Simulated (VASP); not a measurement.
# Ca (Fm-3m) in VASP: a series of runs

Ca is run at these levels: PBE; tasks: electric field gradients.

Everything below comes from runs of VASP 6.6.1. Logs are shortened: lines on timing, memory, paths and dates and some standing lists are left out, and cuts for length are marked.

### Step 1. The cell of the first run

It takes space group Fm-3m (No. 225, cubic). The conventional cell has a = 5.524 Å, b = 5.524 Å, c = 5.524 Å, α = 90.00°, β = 90.00°, γ = 90.00°. Ca (site symmetry m-3m) has 12 Ca at 3.91 Å within 5.1 Å.

### Step 2. Electric field gradients, PBE

INCAR

```
PREC = Accurate ; ENCUT = 520
EDIFF = 1E-8 ; ISMEAR = -1
SIGMA = 0.03 ; LREAL = False
LASPH = True ; NELM = 60
ALGO = Normal ; ISIF = 2
LWAVE = False ; LCHARG = False
GGA = PE ; LEFG = True
NBANDS = 11
```

KPOINTS

```
Automatic mesh
0
Gamma
  11 11 11
```

POSCAR

```
Ca
1.0
    0.0000000000      2.7621357814      2.7621357814
    2.7621357814      0.0000000000      2.7621357814
    2.7621357814      2.7621357814      0.0000000000
Ca
1
Direct
    0.0000000000      0.0000000000      0.0000000000
```

Potentials or basis: VASP PAW PBE potentials, release 64 (Ca_sv).

Command:

```sh
> cat potpaw_PBE.64/Ca_sv/POTCAR > POTCAR
> mpirun -np 1 vasp_std > vasp.out
```

OUTCAR:

```text
PREC = Accurate
   ENCUT = 520
   EDIFF = 1E-8
   ISMEAR = -1
   LREAL = False
   LASPH = True
   NELM = 60
   ISIF = 2
   GGA = PE

 ion  position               nearest neighbor table
   1  0.000  0.000  0.000-

  LATTYP: Found a face centered cubic cell.
 ALAT       =     5.5242715628

  Lattice vectors:

 A1 = (   0.0000000000,   2.7621357814,   2.7621357814)
 A2 = (   2.7621357814,   0.0000000000,   2.7621357814)
 A3 = (   2.7621357814,   2.7621357814,   0.0000000000)

Analysis of symmetry for initial positions (statically):
=====================================================================
 Subroutine PRICEL returns:
 Original cell was already a primitive cell.

 Routine SETGRP: Setting up the symmetry group for a
 face centered cubic supercell.

 Subroutine GETGRP returns: Found 48 space group operations
 (whereof 48 operations were pure point group operations)
 out of a pool of 48 trial point group operations.

The static configuration has the point symmetry O_h .

Analysis of symmetry for dynamics (positions and initial velocities):
=====================================================================
 Subroutine PRICEL returns:
 Original cell was already a primitive cell.

 Routine SETGRP: Setting up the symmetry group for a
 face centered cubic supercell.

 Subroutine GETGRP returns: Found 48 space group operations
 (whereof 48 operations were pure point group operations)
 out of a pool of 48 trial point group operations.

The dynamic configuration has the point symmetry O_h .

 Subroutine INISYM returns: Found 48 space group operations
 (whereof 48 operations are pure point group operations),
 and found     1 'primitive' translations

----------------------------------------------------------------------------------------

                                     Primitive cell

  volume of cell :      42.1468

  direct lattice vectors                    reciprocal lattice vectors
     0.000000000  2.762135781  2.762135781    -0.181019341  0.181019341  0.181019341
[... 124 lines left out ...]
 Free energy of the ion-electron system (eV)
  ---------------------------------------------------
  ext. energy  EPLUGINS =         0.00000000
  ---------------------------------------------------
  free energy    TOTEN  =        -1.93192424 eV

  energy without entropy =       -1.92756947  energy(sigma->0) =       -1.92974685

 E-fermi :   1.9653     XC(G=0):  -7.7395

 val. band max:        1.8867750822   @ k =  -0.4545   0.1818   0.0000
 cond. band min:       1.9749449748   @ k =  -0.3636   0.3636   0.0909
 fundamental gap:      0.0881698925
 Fermi energy:         1.9652962388

 k-point     1 :       0.0000    0.0000    0.0000
  band No.  band energies     occupation
      1     -40.0494      2.00000
      2     -20.9663      2.00000
      3     -20.9663      2.00000
      4     -20.9663      2.00000
      5      -2.0630      2.00000
      6       4.3040      0.00000
      7       4.3040      0.00000
      8       4.3040      0.00000
      9       5.3752      0.00000
     10       5.3752      0.00000
     11      11.0888      0.00000
[... 309 lines left out ...]
 k-point    24 :      -0.1818    0.1818    0.0000
  band No.  band energies     occupation
      1     -40.0403      2.00000
      2     -21.0426      2.00000
      3     -20.9985      2.00000
      4     -20.9761      2.00000
      5      -0.6451      2.00000
      6       3.2933      0.00000
      7       4.0498      0.00000
      8       4.8036      0.00000
      9       4.8722      0.00000
     10       5.8607      0.00000
     11       9.4379      0.00000

 [... further k-points ...]

------------------------ aborting loop because EDIFF is reached ----------------------------------------

  FORCE on cell =-STRESS in cart. coord.  units (eV):
  Direction    XX          YY          ZZ          XY          YZ          ZX
  --------------------------------------------------------------------------------------
  -------------------------------------------------------------------------------------
  Total        0.0039797      0.0039797      0.0039797      0.0000000     -0.0000000      0.0000000
  in kB        0.1512856      0.1512856      0.1512856      0.0000000     -0.0000000      0.0000000
  external PRESSURE =       0.1512856 kB  Pullay stress =       0.0000000 kB

 VOLUME and BASIS-vectors are now :
 -----------------------------------------------------------------------------
  energy-cutoff  :      520.00
  volume of cell :       42.15
      direct lattice vectors                 reciprocal lattice vectors
     0.000000000  2.762135781  2.762135781    -0.181019341  0.181019341  0.181019341
     2.762135781  0.000000000  2.762135781     0.181019341 -0.181019341  0.181019341
     2.762135781  2.762135781  0.000000000     0.181019341  0.181019341 -0.181019341

 POSITION                                       TOTAL-FORCE (eV/Angst)
 -----------------------------------------------------------------------------------
      0.00000      0.00000      0.00000        -0.000000     -0.000000     -0.000000
 -----------------------------------------------------------------------------------
    total drift:                               -0.000000     -0.000000      0.000000

  FREE ENERGIE OF THE ION-ELECTRON SYSTEM (eV)
  ---------------------------------------------------
  free  energy   TOTEN  =        -1.9319242374 eV

  energy  without entropy=       -1.9275694691  energy(sigma->0) =       -1.92974685

 Electric field gradients (V/A^2)
---------------------------------------------------------------------
 ion       V_xx      V_yy      V_zz      V_xy      V_xz      V_yz
---------------------------------------------------------------------
   1      -0.000    -0.000     0.000     0.000     0.000     0.000
---------------------------------------------------------------------

 Electric field gradients after diagonalization (V/A^2)
 (convention: |V_zz| > |V_xx| > |V_yy|)
----------------------------------------------------------------------
 ion       V_xx      V_yy      V_zz     asymmetry (V_yy - V_xx)/ V_zz
----------------------------------------------------------------------
   1      -0.000    -0.000     0.000       0.000
----------------------------------------------------------------------

           NMR quadrupolar parameters

 Cq : quadrupolar parameter    Cq=e*Q*V_zz/h
 eta: asymmetry parameters     (V_yy - V_xx)/ V_zz
 Q  : nuclear electric quadrupole moment in mb (millibarn)
----------------------------------------------------------------------
 ion       Cq(MHz)       eta       Q (mb)
----------------------------------------------------------------------
   1       0.000       0.000       1.000
----------------------------------------------------------------------
```

OSZICAR:

```text
N       E                     dE             d eps       ncg     rms          rms(c)
DAV:   1     0.705046018720E+02    0.70505E+02   -0.50071E+03  1232   0.818E+02
DAV:   2    -0.332980825434E+00   -0.70838E+02   -0.70181E+02  1358   0.213E+02
DAV:   3    -0.188186108154E+01   -0.15489E+01   -0.15261E+01  1799   0.309E+01
DAV:   4    -0.194144263346E+01   -0.59582E-01   -0.59360E-01  1592   0.498E+00
DAV:   5    -0.194239037812E+01   -0.94774E-03   -0.94753E-03  1749   0.547E-01    0.219E+00
DAV:   6    -0.193453776844E+01    0.78526E-02   -0.11020E-02  1489   0.114E+00    0.134E+00
DAV:   7    -0.193234508623E+01    0.21927E-02   -0.16714E-02  1433   0.151E+00    0.103E-01
DAV:   8    -0.193191323255E+01    0.43185E-03   -0.19319E-03  1440   0.415E-01    0.215E-02
DAV:   9    -0.193192411171E+01   -0.10879E-04   -0.91079E-05  1631   0.785E-02    0.534E-03
DAV:  10    -0.193192473548E+01   -0.62377E-06   -0.56996E-06  1796   0.191E-02    0.978E-04
DAV:  11    -0.193192437564E+01    0.35984E-06   -0.26399E-07  1985   0.306E-03    0.175E-03
DAV:  12    -0.193192421619E+01    0.15945E-06   -0.31460E-08  1809   0.167E-03    0.452E-05
DAV:  13    -0.193192423410E+01   -0.17911E-07   -0.41669E-10   820   0.180E-04    0.310E-05
DAV:  14    -0.193192423740E+01   -0.33007E-08   -0.61586E-11   736   0.667E-05
   1 F= -.19319242E+01 E0= -.19297469E+01  d E =-.435477E-02
```

Wall time 24 s (1 thread of Intel Xeon Platinum 8259CL at 2.50GHz (Skylake/Cascade Lake), shared host); peak memory 0.17 GiB.

What came out:

| Quantity | Value |
| --- | --- |
| Free energy | -1.9319 eV |
| Pressure | 0.0 GPa |
| Band gap on the k mesh | zero (band 5 reaches 2.11 eV, above the bottom of band 6 at 1.84 eV) |

Caveat: without QUAD_EFG the Cq values of the log hold for a quadrupole moment of 1 mb, not for the nuclei.

### Step 3. Electric field gradients, PBE

INCAR

```
SYSTEM = Ca
PREC = Accurate ; ENCUT = 520
EDIFF = 1E-8 ; ISMEAR = -1
SIGMA = 0.03 ; LREAL = .False.
LASPH = .True. ; NELM = 60
ALGO = Normal ; ISIF = 2
LWAVE = .False. ; LCHARG = .False.
GGA = PE ; LEFG = .True.
NBANDS = 11
```

KPOINTS

```
Automatic mesh
0
Gamma
  11 11 11
  0 0 0
```

POSCAR is that of step 2.

Potentials or basis: VASP PAW PBE potentials, release 64 (Ca_sv).

Command:

```sh
> cat potpaw_PBE.64/Ca_sv/POTCAR > POTCAR
> mpirun -np 1 vasp_std > vasp.out
```

OUTCAR:

```text
SYSTEM = Ca
   PREC = Accurate
   ENCUT = 520
   EDIFF = 1E-8
   ISMEAR = -1
   LREAL = .False.
   LASPH = .True.
   NELM = 60
   ISIF = 2
   GGA = PE

 ion  position               nearest neighbor table
   1  0.000  0.000  0.000-

  LATTYP: Found a face centered cubic cell.
 ALAT       =     5.5242715628

  Lattice vectors:

 A1 = (   0.0000000000,   2.7621357814,   2.7621357814)
 A2 = (   2.7621357814,   0.0000000000,   2.7621357814)
 A3 = (   2.7621357814,   2.7621357814,   0.0000000000)

[... 540 lines left out ...]
    total drift:                               -0.000000     -0.000000      0.000000

  FREE ENERGIE OF THE ION-ELECTRON SYSTEM (eV)
  ---------------------------------------------------
  free  energy   TOTEN  =        -1.9319242374 eV

  energy  without entropy=       -1.9275694691  energy(sigma->0) =       -1.92974685

 Electric field gradients (V/A^2)
---------------------------------------------------------------------
 ion       V_xx      V_yy      V_zz      V_xy      V_xz      V_yz
---------------------------------------------------------------------
   1      -0.000    -0.000     0.000     0.000     0.000     0.000
---------------------------------------------------------------------

 Electric field gradients after diagonalization (V/A^2)
 (convention: |V_zz| > |V_xx| > |V_yy|)
----------------------------------------------------------------------
 ion       V_xx      V_yy      V_zz     asymmetry (V_yy - V_xx)/ V_zz
----------------------------------------------------------------------
   1      -0.000    -0.000     0.000       0.000
----------------------------------------------------------------------

           NMR quadrupolar parameters

 Cq : quadrupolar parameter    Cq=e*Q*V_zz/h
 eta: asymmetry parameters     (V_yy - V_xx)/ V_zz
 Q  : nuclear electric quadrupole moment in mb (millibarn)
----------------------------------------------------------------------
 ion       Cq(MHz)       eta       Q (mb)
----------------------------------------------------------------------
   1       0.000       0.000       1.000
----------------------------------------------------------------------
```

OSZICAR:

```text
N       E                     dE             d eps       ncg     rms          rms(c)
DAV:   1     0.705046018720E+02    0.70505E+02   -0.50071E+03  1232   0.818E+02
DAV:   2    -0.332980825434E+00   -0.70838E+02   -0.70181E+02  1358   0.213E+02
DAV:   3    -0.188186108154E+01   -0.15489E+01   -0.15261E+01  1799   0.309E+01
DAV:   4    -0.194144263346E+01   -0.59582E-01   -0.59360E-01  1592   0.498E+00
DAV:   5    -0.194239037812E+01   -0.94774E-03   -0.94753E-03  1749   0.547E-01    0.219E+00
DAV:   6    -0.193453776844E+01    0.78526E-02   -0.11020E-02  1489   0.114E+00    0.134E+00
DAV:   7    -0.193234508623E+01    0.21927E-02   -0.16714E-02  1433   0.151E+00    0.103E-01
DAV:   8    -0.193191323255E+01    0.43185E-03   -0.19319E-03  1440   0.415E-01    0.215E-02
DAV:   9    -0.193192411171E+01   -0.10879E-04   -0.91079E-05  1631   0.785E-02    0.534E-03
DAV:  10    -0.193192473548E+01   -0.62377E-06   -0.56996E-06  1796   0.191E-02    0.978E-04
DAV:  11    -0.193192437564E+01    0.35984E-06   -0.26399E-07  1985   0.306E-03    0.175E-03
DAV:  12    -0.193192421619E+01    0.15945E-06   -0.31460E-08  1809   0.167E-03    0.452E-05
DAV:  13    -0.193192423410E+01   -0.17911E-07   -0.41669E-10   820   0.180E-04    0.310E-05
DAV:  14    -0.193192423740E+01   -0.33007E-08   -0.61586E-11   736   0.667E-05
   1 F= -.19319242E+01 E0= -.19297469E+01  d E =-.435477E-02
```

stdout:

```text
POSCAR found type information on POSCAR Ca
 POSCAR found :  1 types and       1 ions
 scaLAPACK will be used
 LDA part: xc-table for (Slater+PW92), standard interpolation
 POSCAR, INCAR and KPOINTS ok, starting setup
 FFT: planning ... GRIDC
 FFT: planning ... GRID_SOFT
 FFT: planning ... GRID
 WAVECAR not read
 entering main loop
ion   1
```

Run time: 23 s. Hardware: 1 thread of Intel Xeon Platinum 8259CL at 2.50GHz (Skylake/Cascade Lake), shared host; peak memory 0.18 GiB.

Results:

```
Free energy            : -1.9319 eV
Pressure               : 0.0 GPa
Band gap on the k mesh : zero (band 5 reaches 2.11 eV, above the bottom of band 6 at 1.84 eV)
```

Caveat: without QUAD_EFG the Cq values of the log hold for a quadrupole moment of 1 mb, not for the nuclei.

(Continued in part 2 of 2.)
